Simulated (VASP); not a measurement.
# Sc2TiN3 in VASP: further runs

Runs on Sc2TiN3. Level: PBE. Tasks: single point, relaxation of cell and atoms.

Program: VASP 6.6.1. These are calculated values, not measurements. Logs are shortened: lines on timing, memory, paths and dates and some standing lists are left out, and cuts for length are marked.

## Step 1: The cell of the first run

The typed cell holds 12 atoms: a = 3.115 Å, b = 5.391 Å, c = 7.671 Å, α = 89.98°, β = 90.02°, γ = 89.99°.

## Step 2: Single point, PBE

Contents of INCAR:

```
SYSTEM = Sc2TiN3
ALGO     = Normal         ! electronic algorithm
EDIFF    = 1E-6           ! SCF threshold, eV
ENCUT    = 600            ! plane-wave cutoff, eV
GGA      = PE             ! functional
GGA_COMPAT= .FALSE.      
ISIF     = 2              ! what is computed and relaxed
ISMEAR   = 0              ! smearing method
LASPH    = .TRUE.         ! aspherical terms in the spheres
LCHARG   = .FALSE.        ! write CHGCAR
LREAL    = .FALSE.        ! projectors in reciprocal space
LWAVE    = .FALSE.        ! write WAVECAR
NBANDS   = 61             ! bands
NELM     = 120            ! most SCF steps
PREC     = Accurate       ! precision mode
SIGMA    = 0.2            ! smearing width, eV
```

Contents of KPOINTS:

```
k-points
0
G
  8 4 4
  0 0 0
```

Contents of POSCAR:

```
Sc2TiN3
1.0
    3.1146068057      0.0002374890     -0.0004826225
    0.0004419563      5.3914607390      0.0008770418
   -0.0012327165      0.0012354626      7.6707687671
Sc Ti N
4 2 6
Direct
    1.0001234649      0.3332881798      0.6699501562
    0.5000279334      0.8333198032      0.6699576684
    0.4999067134      0.1666974030      0.3300597675
    1.0000203803      0.6666688672      0.3300608361
    0.9998005690      0.0000344914     -0.0000208270
    0.5000863395      0.4999931855     -0.0000032221
    0.5000875823      0.1667059525      0.8447321183
    1.0000423049      0.6667026654      0.8447406129
    0.9999449265      0.3333068416      0.1552613813
    0.4999853925      0.8332979764      0.1552613965
    1.0000216651     -0.0000127181      0.5000042731
    0.4999527282      0.4999973520      0.4999958388
```

Potentials or basis: VASP PAW PBE potentials, release 64 (Sc_sv, Ti_sv, N).

Run with:

```sh
$ cat potpaw_PBE.64/Sc_sv/POTCAR potpaw_PBE.64/Ti_sv/POTCAR potpaw_PBE.64/N/POTCAR > POTCAR
$ mpirun -np 1 vasp_std > vasp.out
```

OUTCAR:

```text
SYSTEM = Sc2TiN3
   EDIFF = 1E-6
   ENCUT = 600
   GGA = PE
   ISIF = 2
   ISMEAR = 0
   LASPH = .TRUE.
   LREAL = .FALSE.
   NELM = 120
   PREC = Accurate

 ion  position               nearest neighbor table
   1  0.000  0.333  0.670-  11 2.22  12 2.22  12 2.22   7 2.24   8 2.24   7 2.24   5 3.10   6 3.11
                             6 3.11   2 3.11   2 3.11   2 3.11   2 3.11   4 3.17   3 3.17   3 3.17
   2  0.500  0.833  0.670-  11 2.22  12 2.22  11 2.22   8 2.24   7 2.24   8 2.24   6 3.10   5 3.10
                             5 3.11   1 3.11   1 3.11   1 3.11   1 3.11   3 3.17   4 3.17   4 3.17
   3  0.500  0.167  0.330-  12 2.22  11 2.22  11 2.22   9 2.24  10 2.24   9 2.24   6 3.10   5 3.11
                             5 3.11   4 3.11   4 3.11   4 3.11   4 3.11   2 3.17   1 3.17   1 3.17
   4  0.000  0.667  0.330-  12 2.22  11 2.22  12 2.22  10 2.24   9 2.24  10 2.24   5 3.10   6 3.11
                             6 3.11   3 3.11   3 3.11   3 3.11   3 3.11   1 3.17   2 3.17   2 3.17
   5  1.000  0.000  1.000-   7 2.16   9 2.16   8 2.16  10 2.16  10 2.16   7 2.16   1 3.10   4 3.10
                             2 3.10   3 3.11   3 3.11   2 3.11
   6  0.500  0.500  1.000-   9 2.16   7 2.16  10 2.16   8 2.16   8 2.16   9 2.16   2 3.10   3 3.10
                             1 3.11   4 3.11   1 3.11   4 3.11
   7  0.500  0.167  0.845-   5 2.16   6 2.16   5 2.16   1 2.24   2 2.24   1 2.24
   8  0.000  0.667  0.845-   5 2.16   6 2.16   6 2.16   2 2.24   2 2.24   1 2.24
   9  1.000  0.333  0.155-   6 2.16   5 2.16   6 2.16   3 2.24   4 2.24   3 2.24
  10  0.500  0.833  0.155-   6 2.16   5 2.16   5 2.16   4 2.24   3 2.24   4 2.24
  11  0.000  1.000  0.500-   2 2.22   1 2.22   4 2.22   3 2.22   3 2.22   2 2.22
  12  0.500  0.500  0.500-   4 2.22   3 2.22   2 2.22   1 2.22   1 2.22   4 2.22

  LATTYP: Found a triclinic cell.
 ALAT       =     8.2780667990
 B/A-ratio  =     0.3762480936
 C/A-ratio  =     0.6512946754
 COS(alpha) =     0.0001581982
 COS(beta)  =     0.0003594933
 COS(gamma) =     0.3759556047

  Lattice vectors:

 A1 = (   3.1133740892,   0.0014729516,   7.6702861446)
 A2 = (   3.1146068057,   0.0002374890,  -0.0004826225)
 A3 = (   0.0004419563,   5.3914607390,   0.0008770418)

Analysis of symmetry for initial positions (statically):
=====================================================================
 Subroutine PRICEL returns:
 Original cell was already a primitive cell.

 Routine SETGRP: Setting up the symmetry group for a
 triclinic supercell.

 Subroutine GETGRP returns: Found  1 space group operations
 (whereof  1 operations were pure point group operations)
 out of a pool of  2 trial point group operations.

The static configuration has the point symmetry C_1 .

Analysis of symmetry for dynamics (positions and initial velocities):
=====================================================================
 Subroutine PRICEL returns:
 Original cell was already a primitive cell.

 Routine SETGRP: Setting up the symmetry group for a
 triclinic supercell.

 Subroutine GETGRP returns: Found  1 space group operations
 (whereof  1 operations were pure point group operations)
 out of a pool of  2 trial point group operations.

The dynamic configuration has the point symmetry C_1 .

 Subroutine INISYM returns: Found  1 space group operations
 (whereof  1 operations are pure point group operations),
 and found     1 'primitive' translations

----------------------------------------------------------------------------------------

                                     Primitive cell

  volume of cell :     128.8097

  direct lattice vectors                    reciprocal lattice vectors
     3.114606806  0.000237489 -0.000482622     0.321067824 -0.000026327  0.000051601
     0.000441956  5.391460739  0.000877042    -0.000014147  0.185478497 -0.000029876
    -0.001232716  0.001235463  7.670768767     0.000020202 -0.000021208  0.130365037

  length of vectors
     3.114606852  5.391460828  7.670768966     0.321067830  0.185478500  0.130365040

  position of ions in fractional coordinates (direct lattice)
     0.000123465  0.333288180  0.669950156
     0.500027933  0.833319803  0.669957668
     0.499906713  0.166697403  0.330059768
     0.000020380  0.666668867  0.330060836
     0.999800569  0.000034491  0.999979173
     0.500086340  0.499993186  0.999996778
     0.500087582  0.166705953  0.844732118
     0.000042305  0.666702665  0.844740613
     0.999944926  0.333306842  0.155261381
     0.499985393  0.833297976  0.155261397
     0.000021665  0.999987282  0.500004273
     0.499952728  0.499997352  0.499995839

  ion indices of the primitive-cell ions
   primitive index   ion index
                 1           1
                 2           2
                 3           3
                 4           4
                 5           5
                 6           6
                 7           7
                 8           8
                 9           9
                10          10
                11          11
                12          12

----------------------------------------------------------------------------------------

 KPOINTS: k-points

Automatic generation of k-mesh.
 Grid dimensions read from file:
 generate k-points for:    8    4    4

 Generating k-lattice:

  Cartesian coordinates                     Fractional coordinates (reciprocal lattice)
     0.040133478 -0.000003291  0.000006450     0.125000000  0.000000000  0.000000000
    -0.000003537  0.046369624 -0.000007469     0.000000000  0.250000000 -0.000000000
     0.000005051 -0.000005302  0.032591259     0.000000000 -0.000000000  0.250000000

  Length of vectors
     0.040133479  0.046369625  0.032591260

  Shift w.r.t. Gamma in fractional coordinates (k-lattice)
     0.000000000  0.000000000  0.000000000

 Subroutine IBZKPT returns following result:
 ===========================================

 Found     68 irreducible k-points:

 Following reciprocal coordinates:
            Coordinates               Weight
  0.000000  0.000000  0.000000      1.000000
  0.125000 -0.000000  0.000000      2.000000
  0.250000 -0.000000  0.000000      2.000000
  0.375000  0.000000  0.000000      2.000000
  0.500000 -0.000000  0.000000      1.000000
 -0.000000  0.250000  0.000000      2.000000
[... 16 lines left out ...]
  0.500000  0.000000  0.250000      2.000000
 -0.375000 -0.000000  0.250000      2.000000
 [... further k-points ...]
   k-points           NKPTS =     68   k-points in BZ     NKDIM =     68   number of bands    NBANDS=     61
   number of dos      NEDOS =    301   number of ions     NIONS =     12
   total plane-waves  NPLWV =  86016
   dimension x,y,z NGX =    28 NGY =   48 NGZ =   64
   dimension x,y,z NGXF=    56 NGYF=   96 NGZF=  128
   ions per type =               4   2   6
   NGX,Y,Z   is equivalent  to a cutoff of  14.95, 14.80, 13.87 a.u.
   NGXF,Y,Z  is equivalent  to a cutoff of  29.89, 29.60, 27.74 a.u.
 SYSTEM =  Sc2TiN3
   PREC   = accura    normal or accurate (medium, high low for compatibility)
   ISTART =      0    job   : 0-new  1-cont  2-samecut
   ICHARG =      2    charge: 1-file 2-atom 10-const
   ISPIN  =      1    spin polarized calculation?
   LNONCOLLINEAR =      F non collinear calculations
   LSORBIT =      F    spin-orbit coupling
   LASPH  =      T    aspherical Exc in radial PAW
   ENCUT  =  600.0 eV  44.10 Ry    6.64 a.u.   6.22 10.77 15.32*2*pi/ulx,y,z
   NELM   =    120;   NELMIN=  2; NELMDL= -5     # of ELM steps
   EDIFF  = 0.1E-05   stopping-criterion for ELM
   LREAL  =      F    real-space projection
   EDIFFG = 0.1E-04   stopping-criterion for IOM
   NSW    =      0    number of steps for IOM
   IBRION =     -1    ionic relax: 0-MD 1-quasi-New 2-CG
   NFREE  =      0    steps in history (QN), initial steepest desc. (CG)
   ISIF   =      2    stress and relaxation
   ISYM   =      2    0-nonsym 1-usesym 2-fastsym
   POTIM  = 0.5000    time-step for ionic-motion
   TEBEG  =    0.0;   TEEND  =   0.0 temperature during run
   PSTRESS=    0.0 pullay stress
   NELECT =      98.0000    total number of electrons
   NUPDOWN=      -1.0000    fix difference up-down
   EMIN   =  10.00;   EMAX   =-10.00  energy-range for DOS
   EFERMI =   0.00;   METHOD = LEGACY
   ISMEAR =     0;   SIGMA  =   0.20  broadening in eV -4-tet -1-fermi 0-gaus
   EFERMI_NEDOS =   21; number of points for ismear=-14 and -15
   IALGO  =     38    algorithm
   IMIX   =      4    mixing-type and parameters
     AMIX     =   0.40;   BMIX     =  1.00
     AMIX_MAG =   1.60;   BMIX_MAG =  1.00
  volume/ion in A,a.u.               =      10.73        72.44
  Fermi-wavevector in a.u.,A,eV,Ry     =   1.494516  2.824226 30.389690  2.233579
  Thomas-Fermi vector in A             =   2.606779
   LORBIT       =      0    0 simple, 1 ext, 2 COOP (PROOUT), +10 PAW based schemes
   GGA     = PE    functional components
   LHFCALC =     F    Hartree Fock is set to
   AEXX    =    0.0000 exact exchange contribution
   IVDW    =     0    specifies the selected vdW correction
   LEPSILON=     F    determine dielectric tensor
   LRPA    =     F    only Hartree local field effects (RPA)
 non-spin polarized calculation
 Gauss-broadening in eV      SIGMA  =   0.20
  energy-cutoff  :      600.00
  volume of cell :      128.81
 maximum number of plane-waves:      4333
 NGX is ok and might be reduce to    28

 number of electron      97.9999999 magnetization

 Free energy of the ion-electron system (eV)
  ---------------------------------------------------
  ext. energy  EPLUGINS =         0.00000000
  ---------------------------------------------------
  free energy    TOTEN  =      -113.02872454 eV

  energy without entropy =     -112.97341419  energy(sigma->0) =     -113.00106937

 E-fermi :   7.9692     XC(G=0): -12.2820

 val. band max:        7.9522170242   @ k =   0.5000   0.2500   0.5000
 cond. band min:       7.9958734016   @ k =   0.2500   0.5000   0.0000
 fundamental gap:      0.0436563773
 Fermi energy:         7.9692143794

 k-point     1 :       0.0000    0.0000    0.0000
  band No.  band energies     occupation
      1     -49.8859      2.00000
      2     -49.8463      2.00000
      3     -41.0663      2.00000
      4     -41.0153      2.00000
      5     -40.9670      2.00000
      6     -40.9508      2.00000
[... 53 lines left out ...]
     60      10.5427      0.00000
     61      10.5463      0.00000

 k-point     2 :       0.1250   -0.0000    0.0000
  band No.  band energies     occupation
      1     -49.8815      2.00000
      2     -49.8449      2.00000
      3     -41.0560      2.00000
      4     -41.0076      2.00000
      5     -40.9629      2.00000
      6     -40.9492      2.00000
[... 53 lines left out ...]
     60      10.7791      0.00000
     61      10.7801      0.00000

 k-point     3 :       0.2500   -0.0000    0.0000
  band No.  band energies     occupation
      1     -49.8703      2.00000
      2     -49.8423      2.00000
      3     -41.0291      2.00000
      4     -40.9881      2.00000
      5     -40.9538      2.00000
      6     -40.9471      2.00000
[... 1333 lines left out ...]
     60      11.2682      0.00000
     61      11.5945      0.00000

 k-point    24 :      -0.3750   -0.0000    0.2500
  band No.  band energies     occupation
      1     -49.8569      2.00000
      2     -49.8417      2.00000
      3     -40.9958      2.00000
      4     -40.9659      2.00000
      5     -40.9513      2.00000
      6     -40.9474      2.00000
[... 53 lines left out ...]
     60      11.2676      0.00000
     61      11.3795      0.00000

 [... further k-points ...]
[... 5 lines left out ...]
  --------------------------------------------------------------------------------------
  -------------------------------------------------------------------------------------
  Total        0.5938832      0.5137916      0.6716155     -0.0205196      0.0121281      0.0436218
  in kB        7.3869152      6.3907091      8.3537740     -0.2552296      0.1508536      0.5425826
  external PRESSURE =       7.3771328 kB  Pullay stress =       0.0000000 kB

 VOLUME and BASIS-vectors are now :
 -----------------------------------------------------------------------------
  energy-cutoff  :      600.00
  volume of cell :      128.81
      direct lattice vectors                 reciprocal lattice vectors
     3.114606806  0.000237489 -0.000482622     0.321067824 -0.000026327  0.000051601
     0.000441956  5.391460739  0.000877042    -0.000014147  0.185478497 -0.000029876
    -0.001232716  0.001235463  7.670768767     0.000020202 -0.000021208  0.130365037

 POSITION                                       TOTAL-FORCE (eV/Angst)
 -----------------------------------------------------------------------------------
     -0.00029      1.79774      5.13932        -0.002401      0.003847     -0.009363
      1.55693      4.49376      5.13958         0.000031     -0.000970     -0.009757
      1.55668      0.89927      2.53172         0.002073     -0.003291      0.007862
     -0.00005      3.59473      2.53241        -0.000988      0.001078      0.007600
      3.11275      0.00166      7.67013         0.004380     -0.003070      0.003735
      1.55656      2.69705      7.67094        -0.001659      0.002306      0.000446
      1.55661      0.89995      6.47965        -0.002001      0.001461      0.019392
     -0.00061      3.59554      6.48039        -0.001099      0.001592      0.018821
      3.11439      1.79744      1.19078         0.000400     -0.002288     -0.019449
      1.55743      4.49300      1.19146        -0.000245     -0.001067     -0.019790
     -0.00011      5.39201      3.83629        -0.000699      0.000880     -0.000187
      1.55676      2.69645      3.83555         0.002209     -0.000478      0.000689
 -----------------------------------------------------------------------------------
    total drift:                                0.000015     -0.000035      0.000272

  FREE ENERGIE OF THE ION-ELECTRON SYSTEM (eV)
  ---------------------------------------------------
  free  energy   TOTEN  =      -113.0287245418 eV

  energy  without entropy=     -112.9734141914  energy(sigma->0) =     -113.00106937
```

Run time: 12 min. Hardware: 1 thread of Oxide Virtual Turin-like, shared host; peak memory 0.6 GiB.

What came out:

```yaml
Free_energy: -113.0287 eV
Pressure: 0.7 GPa
Largest_force: 0.020 eV/Å
Band_gap_on_the_k_mesh: zero (bands 49 and 50 overlap by 2.24 eV)
```

Forces on the atoms (eV/Å):
```
Sc  -0.002  0.004 -0.009
Sc   0.000 -0.001 -0.010
Sc   0.002 -0.003  0.008
Sc  -0.001  0.001  0.008
Ti   0.004 -0.003  0.004
Ti  -0.002  0.002  0.000
N   -0.002  0.001  0.019
N   -0.001  0.002  0.019
N    0.000 -0.002 -0.019
N    0.000 -0.001 -0.020
N   -0.001  0.001  0.000
N    0.002  0.000  0.001
```

Stress tensor (GPa, compression positive):
```
 0.74 -0.03  0.05
-0.03  0.64  0.02
 0.05  0.02  0.84
```

## Step 3: Relaxation of cell and atoms, PBE

Contents of INCAR:

```
ALGO = Normal ; EDIFF = 1E-7
EDIFFG = -0.001 ; ENCUT = 600
GGA = PE ; GGA_COMPAT = False
IBRION = 2 ; ISIF = 3
ISMEAR = 0 ; LASPH = True
LCHARG = False ; LREAL = False
LWAVE = False ; NELM = 120
NELMIN = 4 ; NSW = 80
PREC = Accurate ; SIGMA = 0.1
```

Contents of KPOINTS:

```
k-points
0
Gamma
  12 12 4
```

Contents of POSCAR:

```
Sc2TiN3
1.0
    3.1136006310      0.0000000000      0.0000000000
   -1.5568003155      2.6964572437      0.0000000000
    0.0000000000      0.0000000000      7.6706483133
Sc Ti N
2 1 3
Direct
    0.3333333333      0.6666666667      0.6698644985
    0.6666666667      0.3333333333      0.3301355015
    0.0000000000      0.0000000000      0.0000000000
    0.6666666667      0.3333333333      0.8446688802
    0.3333333333      0.6666666667      0.1553311198
    0.0000000000      0.0000000000      0.5000000000
```

Potentials or basis: VASP PAW PBE potentials, release 64 (Sc_sv, Ti_sv, N).

Run with:

```sh
$ cat potpaw_PBE.64/Sc_sv/POTCAR potpaw_PBE.64/Ti_sv/POTCAR potpaw_PBE.64/N/POTCAR > POTCAR
$ mpirun -np 1 vasp_std > vasp.out
```

Wall time 11 min (1 thread of Oxide Virtual Turin-like, shared host); peak memory 0.3 GiB.

Results (log left out):

```
Free energy                           : -56.5004 eV
Relaxed volume                        : 10.77 Å³/atom
Relaxed cell                          : a = 3.117 Å, b = 3.117 Å, c = 7.679 Å, α = 90.00°, β = 90.00°, γ = 120.00°
Space group after relaxing (to 0.1 Å) : P-3m1 (No. 164)
Energy gained by relaxing             : 0.1 meV/atom
Ionic steps                           : 8
Pressure after relaxing               : 0.0 GPa
Band gap on the k mesh                : zero (an odd number of electrons rules out a gap without spin polarisation)
```

Step by step:
```csv
step,energy change (eV),largest force (eV/Å),pressure (GPa),volume (Å³)
1,0.0000,0.0280,0.72,64.40
2,0.0001,0.0090,-0.84,64.85
3,-0.0005,0.0190,-0.02,64.62
4,-0.0005,0.0189,-0.01,64.61
5,-0.0005,0.0059,0.00,64.61
6,-0.0005,0.0017,0.00,64.61
7,-0.0005,0.0020,0.01,64.61
8,-0.0005,0.0007,-0.01,64.61
```

Final structure:
```
CELL_PARAMETERS angstrom
3.11702 0.00000 0.00000
-1.55851 2.69942 0.00000
0.00000 0.00000 7.67897
ATOMIC_POSITIONS crystal
Sc 0.33333 0.66667 0.66995
Sc 0.66667 0.33333 0.33005
Ti 0.00000 0.00000 0.00000
N 0.66667 0.33333 0.84491
N 0.33333 0.66667 0.15509
N 0.00000 0.00000 0.50000
```

Levels at points of the mesh, in eV from the Fermi level:
| k point | band 21 | band 22 | band 23 | band 24 | band 25 | band 26 | band 27 | band 28 |
| --- | --- | --- | --- | --- | --- | --- | --- | --- |
| (0.00, 0.00, 0.00) | -3.18 | -1.24 | -1.20 | -1.20 | 0.31 | 0.31 | 0.61 | 1.91 |
| (0.50, 0.00, 0.00) | -3.85 | -3.48 | -2.21 | -2.16 | -1.62 | 1.48 | 1.75 | 2.12 |
| (0.00, 0.00, 0.50) | -2.27 | -2.27 | -2.27 | -2.27 | 0.41 | 0.41 | 0.96 | 1.76 |
| (0.50, 0.00, 0.50) | -3.55 | -3.44 | -2.99 | -2.56 | -0.44 | 0.22 | 1.75 | 2.05 |

Caveat: an odd number of electrons without spin polarisation forces a metal; a magnetic or distorted state may lie lower.

The gap in the log of VASP goes by the Fermi energy; the results here count the filled bands.